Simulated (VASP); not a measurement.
# WSe4 (R-3m) in VASP: single point with PBE

Aim: the single point of WSe4 with PBE.

Program: VASP 6.6.1. These are calculated values, not measurements. Logs are shortened: lines on timing, memory, paths and dates and some standing lists are left out, and cuts for length are marked.

## 1. The cell of the first run

Symmetry: R-3m, No. 166, trigonal system. The conventional cell has a = 6.750 Å, b = 6.750 Å, c = 11.823 Å, α = 90.00°, β = 90.00°, γ = 120.00°. W (site symmetry -3m) has 18 Se at 3.38 to 4.40 Å within 4.4 Å. Se (site symmetry 2/m) has 6 Se at 2.77 to 3.38 Å and 2 W at 3.38 Å within 3.7 Å. Se (site symmetry -3m) has 6 Se at 2.77 Å within 3.7 Å.

The cell was generated, and may not be a known phase.

## 2. Single point, PBE

INCAR

```
SYSTEM = WSe4
  PREC = Accurate
  ENCUT = 500
  EDIFF = 1E-6
  ISMEAR = 0
  SIGMA = 0.1
  LREAL = .FALSE.
  LASPH = .TRUE.
  NELM = 120
  ALGO = Normal
  ISIF = 2
  LWAVE = .FALSE.
  LCHARG = .FALSE.
  GGA = PE
  NBANDS = 27
  GGA_COMPAT = .FALSE.
```

KPOINTS

```
regular mesh
0
G
  3 3 3
  0 0 0
```

POSCAR

```
WSe4
1.0
    3.3750138400      1.9485651500      3.9408340400
   -3.3750138400      1.9485651500      3.9408340400
    0.0000000000     -3.8971303000      3.9408340400
W Se
1 4
Direct
    0.0000000000      0.0000000000      0.0000000000
    0.5000000000      0.5000000000      0.0000000000
    0.0000000000      0.5000000000      0.5000000000
    0.5000000000      0.0000000000      0.5000000000
    0.5000000000      0.5000000000      0.5000000000
```

Potentials or basis: VASP PAW PBE potentials, release 64 (W_sv, Se).

The run is started by

```sh
cat potpaw_PBE.64/W_sv/POTCAR potpaw_PBE.64/Se/POTCAR > POTCAR
mpirun -np 1 vasp_std > vasp.out
```

OUTCAR:

```text
SYSTEM = WSe4
   PREC = Accurate
   ENCUT = 500
   EDIFF = 1E-6
   ISMEAR = 0
   LREAL = .FALSE.
   LASPH = .TRUE.
   NELM = 120
   ISIF = 2
   GGA = PE

 ion  position               nearest neighbor table
   1  0.000  0.000  0.000-
   2  0.500  0.500  0.000-   5 2.77   5 2.77
   3  0.000  0.500  0.500-   5 2.77   5 2.77
   4  0.500  0.000  0.500-   5 2.77   5 2.77
   5  0.500  0.500  0.500-   3 2.77   4 2.77   4 2.77   3 2.77   2 2.77   2 2.77

  LATTYP: Found a trigonal (rhomboedric) cell.
 ALAT       =     5.5423638905
 COS(alpha) =     0.2583635971

  Lattice vectors:

 A1 = (   3.3750138400,   1.9485651500,   3.9408340400)
 A2 = (  -3.3750138400,   1.9485651500,   3.9408340400)
 A3 = (   0.0000000000,  -3.8971303000,   3.9408340400)

Analysis of symmetry for initial positions (statically):
=====================================================================
 Subroutine PRICEL returns:
 Original cell was already a primitive cell.

 Routine SETGRP: Setting up the symmetry group for a
 trigonal (rhombohedral) supercell.

 Subroutine GETGRP returns: Found 12 space group operations
 (whereof 12 operations were pure point group operations)
 out of a pool of 12 trial point group operations.

The static configuration has the point symmetry D_3d.

Analysis of symmetry for dynamics (positions and initial velocities):
=====================================================================
 Subroutine PRICEL returns:
 Original cell was already a primitive cell.

 Routine SETGRP: Setting up the symmetry group for a
 trigonal (rhombohedral) supercell.

 Subroutine GETGRP returns: Found 12 space group operations
 (whereof 12 operations were pure point group operations)
 out of a pool of 12 trial point group operations.

The dynamic configuration has the point symmetry D_3d.

 Subroutine INISYM returns: Found 12 space group operations
 (whereof 12 operations are pure point group operations),
 and found     1 'primitive' translations

----------------------------------------------------------------------------------------

                                     Primitive cell

  volume of cell :     155.4998

  direct lattice vectors                    reciprocal lattice vectors
     3.375013840  1.948565150  3.940834040     0.148147541  0.085533022  0.084584464
    -3.375013840  1.948565150  3.940834040    -0.148147541  0.085533022  0.084584464
     0.000000000 -3.897130300  3.940834040     0.000000000 -0.171066045  0.084584464

  length of vectors
     5.542363891  5.542363891  5.542363892     0.190835330  0.190835330  0.190835330

  position of ions in fractional coordinates (direct lattice)
     0.000000000  0.000000000  0.000000000
     0.500000000  0.500000000  0.000000000
     0.000000000  0.500000000  0.500000000
     0.500000000  0.000000000  0.500000000
     0.500000000  0.500000000  0.500000000

  ion indices of the primitive-cell ions
   primitive index   ion index
                 1           1
                 2           2
                 3           3
                 4           4
                 5           5

----------------------------------------------------------------------------------------

 KPOINTS: regular mesh

Automatic generation of k-mesh.
 Grid dimensions read from file:
 generate k-points for:    3    3    3

 Generating k-lattice:

  Cartesian coordinates                     Fractional coordinates (reciprocal lattice)
     0.049382514  0.028511007  0.028194821     0.333333333  0.000000000  0.000000000
    -0.049382514  0.028511007  0.028194821     0.000000000  0.333333333  0.000000000
     0.000000000 -0.057022015  0.028194821     0.000000000  0.000000000  0.333333333

  Length of vectors
     0.063611777  0.063611777  0.063611777

  Shift w.r.t. Gamma in fractional coordinates (k-lattice)
     0.000000000  0.000000000  0.000000000

 Subroutine IBZKPT returns following result:
 ===========================================

 Found      6 irreducible k-points:

 Following reciprocal coordinates:
            Coordinates               Weight
  0.000000  0.000000  0.000000      1.000000
  0.333333  0.000000  0.000000      6.000000
  0.333333  0.333333 -0.000000      6.000000
 -0.333333  0.333333  0.000000      6.000000
  0.333333  0.333333  0.333333      2.000000
 -0.333333  0.333333  0.333333      6.000000
   k-points           NKPTS =      6   k-points in BZ     NKDIM =      6   number of bands    NBANDS=     27
   number of dos      NEDOS =    301   number of ions     NIONS =      5
   total plane-waves  NPLWV =  64000
   dimension x,y,z NGX =    40 NGY =   40 NGZ =   40
   dimension x,y,z NGXF=    80 NGYF=   80 NGZF=   80
   ions per type =               1   4
   NGX,Y,Z   is equivalent  to a cutoff of  12.00, 12.00, 12.00 a.u.
   NGXF,Y,Z  is equivalent  to a cutoff of  24.00, 24.00, 24.00 a.u.
 SYSTEM =  WSe4
   PREC   = accura    normal or accurate (medium, high low for compatibility)
   ISTART =      0    job   : 0-new  1-cont  2-samecut
   ICHARG =      2    charge: 1-file 2-atom 10-const
   ISPIN  =      1    spin polarized calculation?
   LNONCOLLINEAR =      F non collinear calculations
   LSORBIT =      F    spin-orbit coupling
   LASPH  =      T    aspherical Exc in radial PAW
   ENCUT  =  500.0 eV  36.75 Ry    6.06 a.u.  10.11 10.11 10.11*2*pi/ulx,y,z
   NELM   =    120;   NELMIN=  2; NELMDL= -5     # of ELM steps
   EDIFF  = 0.1E-05   stopping-criterion for ELM
   LREAL  =      F    real-space projection
   EDIFFG = 0.1E-04   stopping-criterion for IOM
   NSW    =      0    number of steps for IOM
   IBRION =     -1    ionic relax: 0-MD 1-quasi-New 2-CG
   NFREE  =      0    steps in history (QN), initial steepest desc. (CG)
   ISIF   =      2    stress and relaxation
   ISYM   =      2    0-nonsym 1-usesym 2-fastsym
   POTIM  = 0.5000    time-step for ionic-motion
   TEBEG  =    0.0;   TEEND  =   0.0 temperature during run
   PSTRESS=    0.0 pullay stress
   NELECT =      38.0000    total number of electrons
   NUPDOWN=      -1.0000    fix difference up-down
   EMIN   =  10.00;   EMAX   =-10.00  energy-range for DOS
   EFERMI =   0.00;   METHOD = LEGACY
   ISMEAR =     0;   SIGMA  =   0.10  broadening in eV -4-tet -1-fermi 0-gaus
   EFERMI_NEDOS =   21; number of points for ismear=-14 and -15
   IALGO  =     38    algorithm
   IMIX   =      4    mixing-type and parameters
     AMIX     =   0.40;   BMIX     =  1.00
     AMIX_MAG =   1.60;   BMIX_MAG =  1.00
  volume/ion in A,a.u.               =      31.10       209.87
  Fermi-wavevector in a.u.,A,eV,Ry     =   1.023512  1.934156 14.253134  1.047576
  Thomas-Fermi vector in A             =   2.157249
   LORBIT       =      0    0 simple, 1 ext, 2 COOP (PROOUT), +10 PAW based schemes
   GGA     = PE    functional components
   LHFCALC =     F    Hartree Fock is set to
   AEXX    =    0.0000 exact exchange contribution
   IVDW    =     0    specifies the selected vdW correction
   LEPSILON=     F    determine dielectric tensor
   LRPA    =     F    only Hartree local field effects (RPA)
 non-spin polarized calculation
 Gauss-broadening in eV      SIGMA  =   0.10
  energy-cutoff  :      500.00
  volume of cell :      155.50
 maximum number of plane-waves:      3959
   NGX = 21   NGY = 21   NGZ = 21

 number of electron      38.0000004 magnetization

 Free energy of the ion-electron system (eV)
  ---------------------------------------------------
  ext. energy  EPLUGINS =         0.00000000
  ---------------------------------------------------
  free energy    TOTEN  =       -17.29238230 eV

  energy without entropy =      -17.17436998  energy(sigma->0) =      -17.23337614

 E-fermi :   2.3159     XC(G=0):  -8.7664

 val. band max:        2.3113851519   @ k =   0.3333   0.3333   0.3333
 cond. band min:       2.3372157264   @ k =   0.3333   0.3333  -0.0000
 fundamental gap:      0.0258305745
 Fermi energy:         2.3159160112

 k-point     1 :       0.0000    0.0000    0.0000
  band No.  band energies     occupation
      1     -72.4569      2.00000
      2     -36.5564      2.00000
      3     -36.5491      2.00000
      4     -36.5491      2.00000
      5     -12.7567      2.00000
      6      -9.8381      2.00000
[... 19 lines left out ...]
     26       5.9642      0.00000
     27       7.4264      0.00000

 k-point     2 :       0.3333    0.0000    0.0000
  band No.  band energies     occupation
      1     -72.4568      2.00000
      2     -36.5564      2.00000
      3     -36.5491      2.00000
      4     -36.5491      2.00000
      5     -12.5324      2.00000
      6     -10.2912      2.00000
[... 19 lines left out ...]
     26       5.6532      0.00000
     27       5.8026      0.00000

 k-point     3 :       0.3333    0.3333   -0.0000
  band No.  band energies     occupation
      1     -72.4568      2.00000
      2     -36.5565      2.00000
      3     -36.5491      2.00000
      4     -36.5491      2.00000
      5     -12.3172      2.00000
      6     -10.4214      2.00000
[... 19 lines left out ...]
     26       5.4905      0.00000
     27       6.0206      0.00000

 k-point     4 :      -0.3333    0.3333    0.0000
  band No.  band energies     occupation
      1     -72.4568      2.00000
      2     -36.5565      2.00000
      3     -36.5491      2.00000
      4     -36.5491      2.00000
      5     -12.2709      2.00000
      6     -10.5779      2.00000
[... 19 lines left out ...]
     26       5.5071      0.00000
     27       6.0504      0.00000

 k-point     5 :       0.3333    0.3333    0.3333
  band No.  band energies     occupation
      1     -72.4569      2.00000
      2     -36.5565      2.00000
      3     -36.5491      2.00000
      4     -36.5491      2.00000
      5     -12.1289      2.00000
      6     -10.3183      2.00000
[... 19 lines left out ...]
     26       2.9287      0.00000
     27       6.4121      0.00000

 k-point     6 :      -0.3333    0.3333    0.3333
  band No.  band energies     occupation
      1     -72.4568      2.00000
      2     -36.5565      2.00000
      3     -36.5491      2.00000
      4     -36.5491      2.00000
      5     -11.9975      2.00000
      6     -10.7786      2.00000
[... 19 lines left out ...]
     26       3.7622      0.00000
     27       6.5877      0.00000

------------------------ aborting loop because EDIFF is reached ----------------------------------------

  FORCE on cell =-STRESS in cart. coord.  units (eV):
  Direction    XX          YY          ZZ          XY          YZ          ZX
  --------------------------------------------------------------------------------------
  -------------------------------------------------------------------------------------
  Total      -10.3651986    -10.3651986     -3.2963757     -0.0000000     -0.0000000      0.0000000
  in kB     -106.7968205   -106.7968206    -33.9638885     -0.0000000     -0.0000000      0.0000000
  external PRESSURE =     -82.5191765 kB  Pullay stress =       0.0000000 kB

 VOLUME and BASIS-vectors are now :
 -----------------------------------------------------------------------------
  energy-cutoff  :      500.00
  volume of cell :      155.50
      direct lattice vectors                 reciprocal lattice vectors
     3.375013840  1.948565150  3.940834040     0.148147541  0.085533022  0.084584464
    -3.375013840  1.948565150  3.940834040    -0.148147541  0.085533022  0.084584464
     0.000000000 -3.897130300  3.940834040     0.000000000 -0.171066045  0.084584464

 POSITION                                       TOTAL-FORCE (eV/Angst)
 -----------------------------------------------------------------------------------
      0.00000      0.00000      0.00000         0.000000     -0.000000      0.000000
      0.00000      1.94857      3.94083         0.000000      0.000000     -0.000000
     -1.68751     -0.97428      3.94083        -0.000000     -0.000000      0.000000
      1.68751     -0.97428      3.94083         0.000000      0.000000      0.000000
      0.00000      0.00000      5.91125        -0.000000     -0.000000     -0.000000
 -----------------------------------------------------------------------------------
    total drift:                               -0.000000      0.000000     -0.000000

  FREE ENERGIE OF THE ION-ELECTRON SYSTEM (eV)
  ---------------------------------------------------
  free  energy   TOTEN  =       -17.2923822963 eV

  energy  without entropy=      -17.1743699850  energy(sigma->0) =      -17.23337614
```

Wall time 40 s (1 thread of Intel Xeon 8481C, shared host); peak memory 0.24 GiB.

Results:

```
Free energy            : -17.2924 eV
Pressure               : -8.3 GPa
Band gap on the k mesh : zero (bands 19 and 20 overlap by 0.09 eV)
```

Levels at points of the mesh, in eV from the Fermi level:
```csv
k point,band 17,band 18,band 19,band 20,band 21,band 22
"(0.00, 0.00, 0.00)",-0.22,-0.22,-0.07,-0.07,-0.05,0.10
```

Caveat: the k points lie up to 0.40 Å⁻¹ apart; spin-orbit coupling is left out, which moves the levels of the heavy elements.

The gap in the log of VASP goes by the Fermi energy; the results here count the filled bands.